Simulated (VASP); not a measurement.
# Zr8Si8Te8H in VASP: a series of runs

The runs below take Zr8Si8Te8H through single point, with PBEsol.

All numbers are computed with VASP 6.6.1; they aren't measurements. Logs are shortened: lines on timing, memory, paths and dates and some standing lists are left out, and cuts for length are marked.

### 1 The cell of the first run

The cell holds a slab with vacuum, 25 atoms: a = 7.380 Å, b = 7.380 Å, c = 19.361 Å, α = 90.00°, β = 90.00°, γ = 90.00°.

### 2 Single point, PBEsol

INCAR reads:

```
PREC = Accurate ; ENCUT = 400
EDIFF = 1E-6 ; ISMEAR = -1
SIGMA = 0.15 ; LREAL = False
LASPH = True ; NELM = 120
ALGO = Normal ; ISIF = 2
LWAVE = False ; LCHARG = True
GGA = PS ; LELF = True
LVHAR = True ; NBANDS = 106
GGA_COMPAT = False ; NELMDL = -8
```

KPOINTS reads:

```
Automatic mesh
0
Gamma
  2 2 1
```

POSCAR reads:

```
Zr8Si8Te8H
1.0
    7.3800000000      0.0000000000      0.0000000000
    0.0000000000      7.3800000000      0.0000000000
    0.0000000000      0.0000000000     19.3612000000
Zr Si Te H
8 8 8 1
Direct
    0.0182681572      0.2394154472      0.1588614859
    0.3870941734      0.2236668022      0.3382696837
    0.0178410569      0.7392695122      0.1596448051
    0.3918371274      0.7236909214      0.3348903994
    0.5188653117      0.2389880759      0.1597498089
    0.8900176152      0.2233096206      0.3404260067
    0.5175672087      0.7392039295      0.1597324546
    0.8921201897      0.7236016260      0.3391324401
    0.0000000000      0.0000000000      0.0516496911
    0.2500000000      0.2500000000      0.0516496911
    0.0000000000      0.5000000000      0.0516496911
    0.2500000000      0.7500000000      0.0516496911
    0.5000000000      0.0000000000      0.0516496911
    0.7500000000      0.2500000000      0.0516496911
    0.5000000000      0.5000000000      0.0516496911
    0.7500000000      0.7500000000      0.0516496911
    0.1464722222      0.4738303523      0.4070443981
    0.2769486450     -0.0140269648      0.2274444766
    0.1470046070      0.9671898374      0.4065067248
    0.2767741192      0.4823752033      0.2273248559
    0.6423029810      0.4727512195      0.4077980704
    0.7775602981     -0.0165318428      0.2284367188
    0.6424654472      0.9689686992      0.4074074954
    0.7776411924      0.4857682927      0.2281910212
    0.9261172087      1.2049665312      0.4358461252
```

Potentials or basis: VASP PAW PBE potentials, release 64 (Zr_sv, Si, Te, H).

Run with:

```
$ cat potpaw_PBE.64/Zr_sv/POTCAR potpaw_PBE.64/Si/POTCAR potpaw_PBE.64/Te/POTCAR potpaw_PBE.64/H/POTCAR > POTCAR
$ mpirun -np 1 vasp_std > vasp.out
```

OUTCAR:

```text
PREC = Accurate
   ENCUT = 400
   EDIFF = 1E-6
   ISMEAR = -1
   LREAL = False
   LASPH = True
   NELM = 120
   ISIF = 2
   GGA = PS
   NELMDL = -8

 ion  position               nearest neighbor table
   1  0.018  0.239  0.159-  10 2.69   9 2.73  11 2.83  14 2.87  24 2.87  22 2.92  20 2.93  18 2.98
                             6 3.64   5 3.69   3 3.69   3 3.69   5 3.69
   2  0.387  0.224  0.338-  17 2.89  18 2.89  19 2.91  21 2.96  23 2.98  20 2.99   5 3.59   6 3.67
                             4 3.69   4 3.69   6 3.71
   3  0.018  0.739  0.160-  12 2.70  11 2.74   9 2.84  22 2.86  16 2.88  24 2.90  18 2.95  20 2.99
                             8 3.60   7 3.69   1 3.69   1 3.69   7 3.69
   4  0.392  0.724  0.335-  20 2.87  19 2.90  17 2.94  23 2.94  18 2.97  21 2.97   7 3.52   8 3.69
                             2 3.69   2 3.69   8 3.69
   5  0.519  0.239  0.160-  14 2.70  13 2.74  15 2.85  20 2.85  10 2.89  18 2.90  24 2.95  22 2.99
                             2 3.59   1 3.69   7 3.69   7 3.69   1 3.69
   6  0.890  0.223  0.340-  25 1.87  21 2.90  22 2.92  23 2.92  17 2.94  19 2.97  24 3.03   1 3.64
                             2 3.67   8 3.69   8 3.69   2 3.71
   7  0.518  0.739  0.160-  16 2.71  15 2.74  13 2.85  18 2.86  12 2.88  20 2.91  22 2.95  24 2.99
                             4 3.52   3 3.69   5 3.69   5 3.69   3 3.69
   8  0.892  0.724  0.339-  24 2.90  23 2.90  19 2.91  21 2.93  17 2.94  22 3.00   3 3.60   6 3.69
                             4 3.69   6 3.69   4 3.69
   9  0.000  0.000  0.052-  10 2.61  12 2.61  14 2.61  16 2.61   1 2.73   3 2.84
  10  0.250  0.250  0.052-   9 2.61  11 2.61  13 2.61  15 2.61   1 2.69   5 2.89
  11  0.000  0.500  0.052-  10 2.61  12 2.61  14 2.61  16 2.61   3 2.74   1 2.83
  12  0.250  0.750  0.052-   9 2.61  11 2.61  13 2.61  15 2.61   3 2.70   7 2.88
  13  0.500  0.000  0.052-  10 2.61  12 2.61  14 2.61  16 2.61   5 2.74   7 2.85
  14  0.750  0.250  0.052-   9 2.61  11 2.61  13 2.61  15 2.61   5 2.70   1 2.87
  15  0.500  0.500  0.052-  10 2.61  12 2.61  14 2.61  16 2.61   7 2.74   5 2.85
  16  0.750  0.750  0.052-   9 2.61  11 2.61  13 2.61  15 2.61   7 2.71   3 2.88
  17  0.146  0.474  0.407-   2 2.89   4 2.94   8 2.94   6 2.94  20 3.61  19 3.64  21 3.66
  18  0.277  0.986  0.227-   7 2.86   2 2.89   5 2.90   3 2.95   4 2.97   1 2.98  19 3.60  20 3.66
[... 7 lines left out ...]
  23  0.642  0.969  0.407-   8 2.90   6 2.92   4 2.94   2 2.98  22 3.61  19 3.66  21 3.66
  24  0.778  0.486  0.228-   1 2.87   3 2.90   8 2.90   5 2.95   7 2.99   6 3.03  21 3.62  22 3.67
                            20 3.68
  25  0.926  0.205  0.436-   6 1.87

  LATTYP: Found a simple tetragonal cell.
 ALAT       =     7.3800000000
 C/A-ratio  =     2.6234688347

  Lattice vectors:

 A1 = (   7.3800000000,   0.0000000000,   0.0000000000)
 A2 = (   0.0000000000,   7.3800000000,   0.0000000000)
 A3 = (   0.0000000000,   0.0000000000,  19.3612000000)

Analysis of symmetry for initial positions (statically):
=====================================================================
 Subroutine PRICEL returns:
 Original cell was already a primitive cell.

 Routine SETGRP: Setting up the symmetry group for a
 simple tetragonal supercell.

 Subroutine GETGRP returns: Found  1 space group operations
 (whereof  1 operations were pure point group operations)
 out of a pool of 16 trial point group operations.

The static configuration has the point symmetry C_1 .

Analysis of symmetry for dynamics (positions and initial velocities):
=====================================================================
 Subroutine PRICEL returns:
 Original cell was already a primitive cell.

 Routine SETGRP: Setting up the symmetry group for a
 simple tetragonal supercell.

 Subroutine GETGRP returns: Found  1 space group operations
 (whereof  1 operations were pure point group operations)
 out of a pool of 16 trial point group operations.

The dynamic configuration has the point symmetry C_1 .

 Subroutine INISYM returns: Found  1 space group operations
 (whereof  1 operations are pure point group operations),
 and found     1 'primitive' translations

----------------------------------------------------------------------------------------

                                     Primitive cell

  volume of cell :    1054.4961

  direct lattice vectors                    reciprocal lattice vectors
     7.380000000  0.000000000  0.000000000     0.135501355  0.000000000  0.000000000
     0.000000000  7.380000000  0.000000000     0.000000000  0.135501355  0.000000000
     0.000000000  0.000000000 19.361200000     0.000000000  0.000000000  0.051649691

  length of vectors
     7.380000000  7.380000000 19.361200000     0.135501355  0.135501355  0.051649691

  position of ions in fractional coordinates (direct lattice)
     0.018268157  0.239415447  0.158861486
[... 59 lines left out ...]
 generate k-points for:    2    2    1

 Generating k-lattice:

  Cartesian coordinates                     Fractional coordinates (reciprocal lattice)
     0.067750678  0.000000000  0.000000000     0.500000000  0.000000000  0.000000000
     0.000000000  0.067750678  0.000000000     0.000000000  0.500000000  0.000000000
     0.000000000  0.000000000  0.051649691     0.000000000  0.000000000  1.000000000

  Length of vectors
     0.067750678  0.067750678  0.051649691

  Shift w.r.t. Gamma in fractional coordinates (k-lattice)
     0.000000000  0.000000000  0.000000000

 Subroutine IBZKPT returns following result:
 ===========================================

 Found      4 irreducible k-points:

 Following reciprocal coordinates:
            Coordinates               Weight
  0.000000  0.000000  0.000000      1.000000
  0.500000  0.000000  0.000000      1.000000
  0.000000  0.500000  0.000000      1.000000
  0.500000  0.500000  0.000000      1.000000
   k-points           NKPTS =      4   k-points in BZ     NKDIM =      4   number of bands    NBANDS=    106
   number of dos      NEDOS =    301   number of ions     NIONS =     25
   total plane-waves  NPLWV = 290304
   dimension x,y,z NGX =    48 NGY =   48 NGZ =  126
   dimension x,y,z NGXF=    96 NGYF=   96 NGZF=  252
   ions per type =               8   8   8   1
   NGX,Y,Z   is equivalent  to a cutoff of  10.81, 10.81, 10.82 a.u.
   NGXF,Y,Z  is equivalent  to a cutoff of  21.63, 21.63, 21.64 a.u.
 SYSTEM =  unknown system
   PREC   = accura    normal or accurate (medium, high low for compatibility)
   ISTART =      0    job   : 0-new  1-cont  2-samecut
   ICHARG =      2    charge: 1-file 2-atom 10-const
   ISPIN  =      1    spin polarized calculation?
   LNONCOLLINEAR =      F non collinear calculations
   LSORBIT =      F    spin-orbit coupling
   LASPH  =      T    aspherical Exc in radial PAW
   ENCUT  =  400.0 eV  29.40 Ry    5.42 a.u.  12.03 12.03 31.57*2*pi/ulx,y,z
   NELM   =    120;   NELMIN=  2; NELMDL= -8     # of ELM steps
   EDIFF  = 0.1E-05   stopping-criterion for ELM
   LREAL  =      F    real-space projection
   EDIFFG = 0.1E-04   stopping-criterion for IOM
   NSW    =      0    number of steps for IOM
   IBRION =     -1    ionic relax: 0-MD 1-quasi-New 2-CG
   NFREE  =      0    steps in history (QN), initial steepest desc. (CG)
   ISIF   =      2    stress and relaxation
   ISYM   =      2    0-nonsym 1-usesym 2-fastsym
   POTIM  = 0.5000    time-step for ionic-motion
   TEBEG  =    0.0;   TEEND  =   0.0 temperature during run
   PSTRESS=    0.0 pullay stress
   NELECT =     177.0000    total number of electrons
   NUPDOWN=      -1.0000    fix difference up-down
   EMIN   =  10.00;   EMAX   =-10.00  energy-range for DOS
   EFERMI =   0.00;   METHOD = LEGACY
   ISMEAR =    -1;   SIGMA  =   0.15  broadening in eV -4-tet -1-fermi 0-gaus
   EFERMI_NEDOS =   21; number of points for ismear=-14 and -15
   IALGO  =     38    algorithm
   IMIX   =      4    mixing-type and parameters
     AMIX     =   0.40;   BMIX     =  1.00
     AMIX_MAG =   1.60;   BMIX_MAG =  1.00
  volume/ion in A,a.u.               =      42.18       284.64
  Fermi-wavevector in a.u.,A,eV,Ry     =   0.903062  1.706540 11.095838  0.815521
  Thomas-Fermi vector in A             =   2.026342
   LORBIT       =      0    0 simple, 1 ext, 2 COOP (PROOUT), +10 PAW based schemes
   GGA     = PS    functional components
   LHFCALC =     F    Hartree Fock is set to
   AEXX    =    0.0000 exact exchange contribution
   IVDW    =     0    specifies the selected vdW correction
   LEPSILON=     F    determine dielectric tensor
   LRPA    =     F    only Hartree local field effects (RPA)
 non-spin polarized calculation
  energy-cutoff  :      400.00
  volume of cell :     1054.50
 maximum number of plane-waves:     19200
   NGX = 25   NGY = 25   NGZ = 63

 number of electron     177.0000007 magnetization

 Free energy of the ion-electron system (eV)
  ---------------------------------------------------
  ext. energy  EPLUGINS =         0.00000000
  ---------------------------------------------------
  free energy    TOTEN  =      -159.84437323 eV

  energy without entropy =     -158.80729456  energy(sigma->0) =     -159.32583389

 E-fermi :   1.8227     XC(G=0):  -6.0415

 val. band max:        1.8097220639   @ k =   0.5000   0.5000   0.0000
 cond. band min:       1.9201672277   @ k =   0.5000   0.0000   0.0000
 fundamental gap:      0.1104451638
 Fermi energy:         1.8227492499

 k-point     1 :       0.0000    0.0000    0.0000
  band No.  band energies     occupation
      1     -47.5640      2.00000
      2     -47.5230      2.00000
      3     -47.4244      2.00000
      4     -47.1943      2.00000
      5     -46.8094      2.00000
      6     -46.7984      2.00000
[... 401 lines left out ...]
     99       3.0365      0.00061
    100       3.0831      0.00045
 [bands above 100 left out]

------------------------ aborting loop because EDIFF is reached ----------------------------------------

  FORCE on cell =-STRESS in cart. coord.  units (eV):
  Direction    XX          YY          ZZ          XY          YZ          ZX
  --------------------------------------------------------------------------------------
  -------------------------------------------------------------------------------------
  Total      -11.7387572    -12.8014096      2.4573093      0.4803088      6.4119103    -12.8095472
  in kB      -17.8355993    -19.4501690      3.7335796      0.7297702      9.7421099    -19.4625332
  external PRESSURE =     -11.1840629 kB  Pullay stress =       0.0000000 kB

 VOLUME and BASIS-vectors are now :
 -----------------------------------------------------------------------------
  energy-cutoff  :      400.00
  volume of cell :     1054.50
      direct lattice vectors                 reciprocal lattice vectors
     7.380000000  0.000000000  0.000000000     0.135501355  0.000000000  0.000000000
     0.000000000  7.380000000  0.000000000     0.000000000  0.135501355  0.000000000
     0.000000000  0.000000000 19.361200000     0.000000000  0.000000000  0.051649691

 POSITION                                       TOTAL-FORCE (eV/Angst)
 -----------------------------------------------------------------------------------
      0.13482      1.76689      3.07575         0.038834     -0.000049     -0.066484
      2.85675      1.65066      6.54931        -0.180226      0.112603      0.057937
      0.13167      5.45581      3.09092         0.014588      0.003079     -0.042150
      2.89176      5.34084      6.48388        -0.196189      0.051611      0.055322
      3.82923      1.76373      3.09295         0.002203      0.002397     -0.047672
      6.56833      1.64803      6.59106        -0.234546      0.080970     -0.006277
[... 17 lines left out ...]
      5.73899      3.58497      4.41805        -0.044478      0.028409     -0.100793
      6.83475      1.51265      8.43850        -0.210761      0.127578     -0.000119
 -----------------------------------------------------------------------------------
    total drift:                               -0.001350     -0.000086     -0.000931

  FREE ENERGIE OF THE ION-ELECTRON SYSTEM (eV)
  ---------------------------------------------------
  free  energy   TOTEN  =      -159.8443732290 eV

  energy  without entropy=     -158.8072945570  energy(sigma->0) =     -159.32583389
```

Wall time 20 min (1 thread of Intel Xeon Platinum 8375C at 2.90GHz (Ice Lake), shared host); peak memory 0.73 GiB.

Results:

| Property | Result |
| --- | --- |
| Free energy | -159.8444 eV |
| Largest force | 0.465 eV/Å |
| Band gap on the k mesh | zero (an odd number of electrons rules out a gap without spin polarisation) |

Forces on the atoms (eV/Å):
```
Zr   0.039  0.000 -0.066
Zr  -0.180  0.113  0.058
Zr   0.015  0.003 -0.042
Zr  -0.196  0.052  0.055
Zr   0.002  0.002 -0.048
Zr  -0.235  0.081 -0.006
Zr   0.013  0.004 -0.062
Zr  -0.221  0.124  0.053
Si   0.057 -0.269 -0.040
Si   0.463 -0.041 -0.013
Si   0.057 -0.187 -0.033
Si   0.445 -0.040  0.026
Si   0.076 -0.228 -0.004
Si   0.425 -0.034 -0.024
Si   0.071 -0.232 -0.007
Si   0.436 -0.034  0.026
Te  -0.206  0.094  0.153
Te  -0.032  0.043 -0.118
Te  -0.241  0.136  0.148
Te  -0.041  0.025 -0.107
Te  -0.244  0.092  0.129
Te  -0.027  0.038 -0.106
Te  -0.219  0.104  0.130
Te  -0.044  0.028 -0.101
H   -0.211  0.128  0.000
```

Levels at points of the mesh, in eV from the Fermi level:
```
           k point  band 87  band 88  band 89  band 90  band 91  band 92
(0.00, 0.00, 0.00)    -0.21    -0.14    -0.11     0.27     0.29     0.49
(0.50, 0.00, 0.00)    -0.46    -0.35    -0.31    -0.11     0.10     0.61
(0.00, 0.50, 0.00)    -0.42    -0.24    -0.17     0.14     0.25     0.52
(0.50, 0.50, 0.00)    -0.03    -0.02    -0.01     0.48     0.50     0.53
```

Caveat: the k points lie up to 0.43 Å⁻¹ apart, too coarse for converged energies and pressures of a metal; the PAW data sets were made with another functional, which shifts forces and pressure a little; spin-orbit coupling is left out, which moves the levels of the heavy elements.

(Part 1 of 2 ends here.)
